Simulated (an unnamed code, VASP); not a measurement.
## Two plane-wave programs on As

```
As
1.0
     1.88080    1.08588    3.51406
    -1.88080    1.08588    3.51406
     0.00000   -2.17176    3.51406
As
2
Direct
  0.22600 0.22600 0.22600
  0.77400 0.77400 0.77400
```

Alike in both runs: functional HSE06; k mesh 5 × 5 × 5; occupations fermi-dirac, width 0.05 eV; no spin polarisation.

```csv
,VASP,unnamed code
version,VASP 6.6.1,unnamed code
potentials or method,"VASP PAW PBE potentials, release 64 (As)",unnamed-code PAW
plane-wave cutoff (eV),520,420
valence electrons in the cell,10,30
task,single point,band structure
```

```tsv
	VASP	unnamed code	unnamed code less VASP
pressure (GPa)	0.3	0.6	+0.32
traceless stress, the component that is largest in VASP (GPa)	-0.59	-0.67	-0.081
rms of the force components (eV/Å)	0.014	0.010	-0.0042
```

Atom by atom the forces differ by 0.004 eV/Å (rms over components). VASP's potentials hold 10 valence electrons a cell and the unnamed code's 30, so a difference there can come from the potentials and not from the codes.

How long it took:

|  | VASP | unnamed code |
| --- | --- | --- |
| wall time | not given | 53 s |
| run on | 1 core | 2 threads |
| processor | AMD EPYC 7R13 (Zen 3) | AMD EPYC 7R13 (Zen 3) |
| GPUs | none | 1 NVIDIA H100 GPU |
| launch command | `mpirun -np 1 vasp_std > vasp.out` | not recorded |

Each run was timed once on a shared host, so it is rough. A time includes anything else that the run computed. The unnamed code was a development build. These times show the scale of the cost.
